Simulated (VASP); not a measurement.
A run of VASP 6.6.1 is set up as follows.

File POSCAR:

```
S
1.0
    2.0906840000      3.6211650000      0.0000000000
   -2.0906840000      3.6211650000      0.0000000000
    0.0000000000     -2.4141100000      5.0062730000
S
2
Direct
    0.0577000000      0.0577000000      0.1731000000
    0.9423000000      0.9423000000      0.8269000000
```

The input INCAR.step1:

```
  PREC = Accurate
  ENCUT = 400
  EDIFF = 1E-5
  ISMEAR = -1
  SIGMA = 0.1
  LREAL = F
  LASPH = T
  NELM = 120
  ALGO = Normal
  ISIF = 2
  LWAVE = T
  LCHARG = F
  NBANDS = 13
  GGA = PE
  GGA_COMPAT = F
```

INCAR.step2

```
  PREC = Accurate
  ENCUT = 400
  EDIFF = 1E-6
  ISMEAR = -1
  SIGMA = 0.1
  LREAL = F
  LASPH = T
  NELM = 120
  ALGO = Normal
  ISIF = 2
  LWAVE = F
  LCHARG = F
  GGA = PE
  LHFCALC = T
  AEXX = 0.25
  PRECFOCK = Normal
  NBANDS = 13
  ISTART = 1
  GGA_COMPAT = F
```

Contents of KPOINTS:

```
regular mesh
0
Gamma
  3 3 3
```

Potentials or basis: VASP PAW PBE potentials, release 64 (S).

The run is started by

```sh
$ cat potpaw_PBE.64/S/POTCAR > POTCAR
$ cp INCAR.step1 INCAR
$ mpirun -np 1 vasp_std > vasp.out
$ cp INCAR.step2 INCAR
$ mpirun -np 1 vasp_std > vasp.out
```

**Question.** Estimate the pressure.

**Answer.** 5.0 GPa.

**Question.** Predict the band gap on the k mesh.

**Answer.** Zero (bands 6 and 7 overlap by 1.39 eV).

**Question.** Estimate the largest force.

**Answer.** 6.527 eV/Å.

Stress tensor (GPa, compression positive):
```
-4.34  0.00  0.00
 0.00 -4.34  0.00
 0.00  0.00 23.68
```

Caveat: the k points lie up to 0.59 Å⁻¹ apart, too coarse for converged energies and pressures of a metal; this functional lacks dispersion, which holds the molecules together, so the pressure and a relaxed volume are unreliable; the PAW data sets were made with another functional, which shifts forces and pressure a little; this functional lacks dispersion, which binds layers or chains, so the pressure and a relaxed spacing across them are unreliable.

Timing: the PBE0 single point behind this (2 atoms in its input) took 71 s (wall time) on one MPI rank of Intel Xeon (Emerald Rapids). The host was shared with other jobs.
